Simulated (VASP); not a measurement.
# Te4W (Fm-3m) in VASP: single point with PBE

Aim: the single point of Te4W with PBE.

Program: VASP 6.6.1. These are calculated values, not measurements. Logs are shortened: lines on timing, memory, paths and dates and some standing lists are left out, and cuts for length are marked.

## 1. The cell of the first run

Symmetry: Fm-3m, No. 225, cubic system. Conventional cell: a = 11.170 Å, b = 11.170 Å, c = 11.170 Å, α = 90.00°, β = 90.00°, γ = 90.00°. Within 3.7 Å of Te (site symmetry 3m) lie 1 W at 2.80 Å and 6 Te at 3.23 to 3.32 Å. W (site symmetry m-3m) has 8 Te at 2.80 Å within 3.7 Å.

The cell was generated, and may not be a known phase.

## 2. Single point, PBE

The input, INCAR:

```
PREC = Accurate
ENCUT = 500
EDIFF = 1E-6
ISMEAR = 0
SIGMA = 0.2
LREAL = False
LASPH = True
NELM = 120
ALGO = Normal
ISIF = 2
LWAVE = False
LCHARG = True
GGA = PE
LELF = True
LVHAR = True
NBANDS = 49
GGA_COMPAT = False
```

The input, KPOINTS:

```
Automatic mesh
0
Gamma
  3 3 3
```

The input, POSCAR:

```
Te4W
1.0
    0.0000000000      5.5847924775      5.5847924775
    5.5847924775      0.0000000000      5.5847924775
    5.5847924775      5.5847924775      0.0000000000
Te W
8 2
Direct
    0.6447743434      0.6447743434      0.6447743434
    0.6447743434      0.6447743434      0.0656769699
    0.6447743434      0.0656769699      0.6447743434
    0.0656769699      0.6447743434      0.6447743434
    0.3552256566      0.3552256566      0.9343230301
    0.3552256566      0.3552256566      0.3552256566
    0.3552256566      0.9343230301      0.3552256566
    0.9343230301      0.3552256566      0.3552256566
    0.5000000000      0.5000000000      0.5000000000
    0.0000000000      0.0000000000      0.0000000000
```

Potentials or basis: VASP PAW PBE potentials, release 64 (Te, W_sv).

Launch:

```
cat potpaw_PBE.64/Te/POTCAR potpaw_PBE.64/W_sv/POTCAR > POTCAR
mpirun -np 1 vasp_std > vasp.out
```

OUTCAR:

```text
PREC = Accurate
   ENCUT = 500
   EDIFF = 1E-6
   ISMEAR = 0
   LREAL = False
   LASPH = True
   NELM = 120
   ISIF = 2
   GGA = PE

 ion  position               nearest neighbor table
   1  0.645  0.645  0.645-   9 2.80   7 3.23   8 3.23   5 3.23   3 3.32   4 3.32   2 3.32
   2  0.645  0.645  0.066-   9 2.80   8 3.23   7 3.23   6 3.23   3 3.32   4 3.32   1 3.32
   3  0.645  0.066  0.645-   9 2.80   8 3.23   5 3.23   6 3.23   2 3.32   4 3.32   1 3.32
   4  0.066  0.645  0.645-   9 2.80   7 3.23   5 3.23   6 3.23   2 3.32   3 3.32   1 3.32
   5  0.355  0.355  0.934-   9 2.80   4 3.23   3 3.23   1 3.23   7 3.32   8 3.32   6 3.32
   6  0.355  0.355  0.355-   9 2.80   3 3.23   4 3.23   2 3.23   7 3.32   8 3.32   5 3.32
   7  0.355  0.934  0.355-   9 2.80   4 3.23   2 3.23   1 3.23   6 3.32   8 3.32   5 3.32
   8  0.934  0.355  0.355-   9 2.80   3 3.23   2 3.23   1 3.23   6 3.32   7 3.32   5 3.32
   9  0.500  0.500  0.500-   2 2.80   3 2.80   4 2.80   5 2.80   7 2.80   8 2.80   1 2.80   6 2.80

  10  0.000  0.000  0.000-

  LATTYP: Found a face centered cubic cell.
 ALAT       =    11.1695849550

  Lattice vectors:

 A1 = (   0.0000000000,   5.5847924775,   5.5847924775)
 A2 = (   5.5847924775,   0.0000000000,   5.5847924775)
 A3 = (   5.5847924775,   5.5847924775,   0.0000000000)

Analysis of symmetry for initial positions (statically):
=====================================================================
 Subroutine PRICEL returns:
 Original cell was already a primitive cell.

 Routine SETGRP: Setting up the symmetry group for a
 face centered cubic supercell.

 Subroutine GETGRP returns: Found 48 space group operations
 (whereof 48 operations were pure point group operations)
 out of a pool of 48 trial point group operations.

The static configuration has the point symmetry O_h .

Analysis of symmetry for dynamics (positions and initial velocities):
=====================================================================
 Subroutine PRICEL returns:
 Original cell was already a primitive cell.

 Routine SETGRP: Setting up the symmetry group for a
 face centered cubic supercell.

 Subroutine GETGRP returns: Found 48 space group operations
 (whereof 48 operations were pure point group operations)
 out of a pool of 48 trial point group operations.

The dynamic configuration has the point symmetry O_h .

 Subroutine INISYM returns: Found 48 space group operations
 (whereof 48 operations are pure point group operations),
 and found     1 'primitive' translations

----------------------------------------------------------------------------------------

                                     Primitive cell

  volume of cell :     348.3783

  direct lattice vectors                    reciprocal lattice vectors
     0.000000000  5.584792477  5.584792477    -0.089528841  0.089528841  0.089528841
     5.584792477  0.000000000  5.584792477     0.089528841 -0.089528841  0.089528841
     5.584792477  5.584792477  0.000000000     0.089528841  0.089528841 -0.089528841

  length of vectors
     7.898089265  7.898089265  7.898089265     0.155068502  0.155068502  0.155068502

  position of ions in fractional coordinates (direct lattice)
     0.644774343  0.644774343  0.644774343
     0.644774343  0.644774343  0.065676970
     0.644774343  0.065676970  0.644774343
     0.065676970  0.644774343  0.644774343
     0.355225657  0.355225657  0.934323030
     0.355225657  0.355225657  0.355225657
     0.355225657  0.934323030  0.355225657
     0.934323030  0.355225657  0.355225657
     0.500000000  0.500000000  0.500000000
     0.000000000  0.000000000  0.000000000

  ion indices of the primitive-cell ions
   primitive index   ion index
                 1           1
                 2           2
                 3           3
                 4           4
                 5           5
                 6           6
                 7           7
                 8           8
                 9           9
                10          10

----------------------------------------------------------------------------------------

 KPOINTS: Automatic mesh

Automatic generation of k-mesh.
 Grid dimensions read from file:
 generate k-points for:    3    3    3

 Generating k-lattice:

  Cartesian coordinates                     Fractional coordinates (reciprocal lattice)
    -0.029842947  0.029842947  0.029842947     0.333333333  0.000000000  0.000000000
     0.029842947 -0.029842947  0.029842947     0.000000000  0.333333333  0.000000000
     0.029842947  0.029842947 -0.029842947     0.000000000  0.000000000  0.333333333

  Length of vectors
     0.051689501  0.051689501  0.051689501

  Shift w.r.t. Gamma in fractional coordinates (k-lattice)
     0.000000000  0.000000000  0.000000000

 Subroutine IBZKPT returns following result:
 ===========================================

 Found      4 irreducible k-points:

 Following reciprocal coordinates:
            Coordinates               Weight
  0.000000  0.000000  0.000000      1.000000
  0.333333  0.000000  0.000000      8.000000
  0.333333  0.333333  0.000000      6.000000
 -0.333333  0.333333  0.000000     12.000000
   k-points           NKPTS =      4   k-points in BZ     NKDIM =      4   number of bands    NBANDS=     49
   number of dos      NEDOS =    301   number of ions     NIONS =     10
   total plane-waves  NPLWV = 216000
   dimension x,y,z NGX =    60 NGY =   60 NGZ =   60
   dimension x,y,z NGXF=   120 NGYF=  120 NGZF=  120
   ions per type =               8   2
   NGX,Y,Z   is equivalent  to a cutoff of  12.63, 12.63, 12.63 a.u.
   NGXF,Y,Z  is equivalent  to a cutoff of  25.26, 25.26, 25.26 a.u.
 SYSTEM =  unknown system
   PREC   = accura    normal or accurate (medium, high low for compatibility)
   ISTART =      0    job   : 0-new  1-cont  2-samecut
   ICHARG =      2    charge: 1-file 2-atom 10-const
   ISPIN  =      1    spin polarized calculation?
   LNONCOLLINEAR =      F non collinear calculations
   LSORBIT =      F    spin-orbit coupling
   LASPH  =      T    aspherical Exc in radial PAW
   ENCUT  =  500.0 eV  36.75 Ry    6.06 a.u.  14.40 14.40 14.40*2*pi/ulx,y,z
   NELM   =    120;   NELMIN=  2; NELMDL= -5     # of ELM steps
   EDIFF  = 0.1E-05   stopping-criterion for ELM
   LREAL  =      F    real-space projection
   EDIFFG = 0.1E-04   stopping-criterion for IOM
   NSW    =      0    number of steps for IOM
   IBRION =     -1    ionic relax: 0-MD 1-quasi-New 2-CG
   NFREE  =      0    steps in history (QN), initial steepest desc. (CG)
   ISIF   =      2    stress and relaxation
   ISYM   =      2    0-nonsym 1-usesym 2-fastsym
   POTIM  = 0.5000    time-step for ionic-motion
   TEBEG  =    0.0;   TEEND  =   0.0 temperature during run
   PSTRESS=    0.0 pullay stress
   NELECT =      76.0000    total number of electrons
   NUPDOWN=      -1.0000    fix difference up-down
   EMIN   =  10.00;   EMAX   =-10.00  energy-range for DOS
   EFERMI =   0.00;   METHOD = LEGACY
   ISMEAR =     0;   SIGMA  =   0.20  broadening in eV -4-tet -1-fermi 0-gaus
   EFERMI_NEDOS =   21; number of points for ismear=-14 and -15
   IALGO  =     38    algorithm
   IMIX   =      4    mixing-type and parameters
     AMIX     =   0.40;   BMIX     =  1.00
     AMIX_MAG =   1.60;   BMIX_MAG =  1.00
  volume/ion in A,a.u.               =      34.84       235.10
  Fermi-wavevector in a.u.,A,eV,Ry     =   0.985513  1.862349 13.214464  0.971236
  Thomas-Fermi vector in A             =   2.116825
   LORBIT       =      0    0 simple, 1 ext, 2 COOP (PROOUT), +10 PAW based schemes
   GGA     = PE    functional components
   LHFCALC =     F    Hartree Fock is set to
   AEXX    =    0.0000 exact exchange contribution
   IVDW    =     0    specifies the selected vdW correction
   LEPSILON=     F    determine dielectric tensor
   LRPA    =     F    only Hartree local field effects (RPA)
 non-spin polarized calculation
 Gauss-broadening in eV      SIGMA  =   0.20
  energy-cutoff  :      500.00
  volume of cell :      348.38
 maximum number of plane-waves:      8868
 NGX is ok and might be reduce to    60

 number of electron      76.0000002 magnetization

 Free energy of the ion-electron system (eV)
  ---------------------------------------------------
  ext. energy  EPLUGINS =         0.00000000
  ---------------------------------------------------
  free energy    TOTEN  =       -37.08258372 eV

  energy without entropy =      -36.52446332  energy(sigma->0) =      -36.80352352

 E-fermi :   5.0106     XC(G=0):  -8.9985

 val. band max:        5.0093382323   @ k =   0.3333   0.3333   0.0000
 cond. band min:       5.0297340601   @ k =  -0.3333   0.3333   0.0000
 fundamental gap:      0.0203958278
 Fermi energy:         5.0106324498

 k-point     1 :       0.0000    0.0000    0.0000
  band No.  band energies     occupation
      1     -69.7355      2.00000
      2     -69.3013      2.00000
      3     -33.8307      2.00000
      4     -33.8307      2.00000
      5     -33.8307      2.00000
      6     -33.5427      2.00000
[... 41 lines left out ...]
     48       6.5022      0.00000
     49       7.3423      0.00000

 k-point     2 :       0.3333    0.0000    0.0000
  band No.  band energies     occupation
      1     -69.7355      2.00000
      2     -69.3013      2.00000
      3     -33.8307      2.00000
      4     -33.8307      2.00000
      5     -33.8307      2.00000
      6     -33.5427      2.00000
[... 41 lines left out ...]
     48       6.3564      0.00000
     49       7.0810      0.00000

 k-point     3 :       0.3333    0.3333    0.0000
  band No.  band energies     occupation
      1     -69.7355      2.00000
      2     -69.3013      2.00000
      3     -33.8307      2.00000
      4     -33.8307      2.00000
      5     -33.8307      2.00000
      6     -33.5427      2.00000
[... 41 lines left out ...]
     48       7.2190      0.00000
     49       7.7457      0.00000

 k-point     4 :      -0.3333    0.3333    0.0000
  band No.  band energies     occupation
      1     -69.7355      2.00000
      2     -69.3013      2.00000
      3     -33.8307      2.00000
      4     -33.8307      2.00000
      5     -33.8307      2.00000
      6     -33.5427      2.00000
[... 41 lines left out ...]
     48       7.0190      0.00000
     49       7.3621      0.00000

------------------------ aborting loop because EDIFF is reached ----------------------------------------

  FORCE on cell =-STRESS in cart. coord.  units (eV):
  Direction    XX          YY          ZZ          XY          YZ          ZX
  --------------------------------------------------------------------------------------
  -------------------------------------------------------------------------------------
  Total       -0.6495913     -0.6495913     -0.6495913     -0.0000000      0.0000000     -0.0000000
  in kB       -2.9874431     -2.9874431     -2.9874431     -0.0000000      0.0000000     -0.0000000
  external PRESSURE =      -2.9874431 kB  Pullay stress =       0.0000000 kB

 VOLUME and BASIS-vectors are now :
 -----------------------------------------------------------------------------
  energy-cutoff  :      500.00
  volume of cell :      348.38
      direct lattice vectors                 reciprocal lattice vectors
     0.000000000  5.584792477  5.584792477    -0.089528841  0.089528841  0.089528841
     5.584792477  0.000000000  5.584792477     0.089528841 -0.089528841  0.089528841
     5.584792477  5.584792477  0.000000000     0.089528841  0.089528841 -0.089528841

 POSITION                                       TOTAL-FORCE (eV/Angst)
 -----------------------------------------------------------------------------------
      7.20186      7.20186      7.20186         0.028507      0.028507      0.028507
      3.96772      3.96772      7.20186        -0.028507     -0.028507      0.028507
      3.96772      7.20186      3.96772        -0.028507      0.028507     -0.028507
      7.20186      3.96772      3.96772         0.028507     -0.028507     -0.028507
      7.20186      7.20186      3.96772         0.028507      0.028507     -0.028507
      3.96772      3.96772      3.96772        -0.028507     -0.028507     -0.028507
      7.20186      3.96772      7.20186         0.028507     -0.028507      0.028507
      3.96772      7.20186      7.20186        -0.028507      0.028507      0.028507
      5.58479      5.58479      5.58479        -0.000000      0.000000      0.000000
      0.00000      0.00000      0.00000        -0.000000      0.000000      0.000000
 -----------------------------------------------------------------------------------
    total drift:                                0.000000     -0.000000      0.000000

  FREE ENERGIE OF THE ION-ELECTRON SYSTEM (eV)
  ---------------------------------------------------
  free  energy   TOTEN  =       -37.0825837181 eV

  energy  without entropy=      -36.5244633210  energy(sigma->0) =      -36.80352352
```

Wall time 2.9 min (1 thread of Intel Xeon 8481C, shared host); peak memory 0.51 GiB.

What came out:

```
Free energy            : -37.0826 eV
Pressure               : -0.3 GPa
Largest force          : 0.049 eV/Å
Band gap on the k mesh : zero (bands 38 and 39 overlap by 0.07 eV)
```

Forces on the atoms (eV/Å):
```
Te   0.029  0.029  0.029
Te  -0.029 -0.029  0.029
Te  -0.029  0.029 -0.029
Te   0.029 -0.029 -0.029
Te   0.029  0.029 -0.029
Te  -0.029 -0.029 -0.029
Te   0.029 -0.029  0.029
Te  -0.029  0.029  0.029
W    0.000  0.000  0.000
W    0.000  0.000  0.000
```

Caveat: spin-orbit coupling is left out, which moves the levels of the heavy elements.

The gap in the log of VASP goes by the Fermi energy; the results here count the filled bands.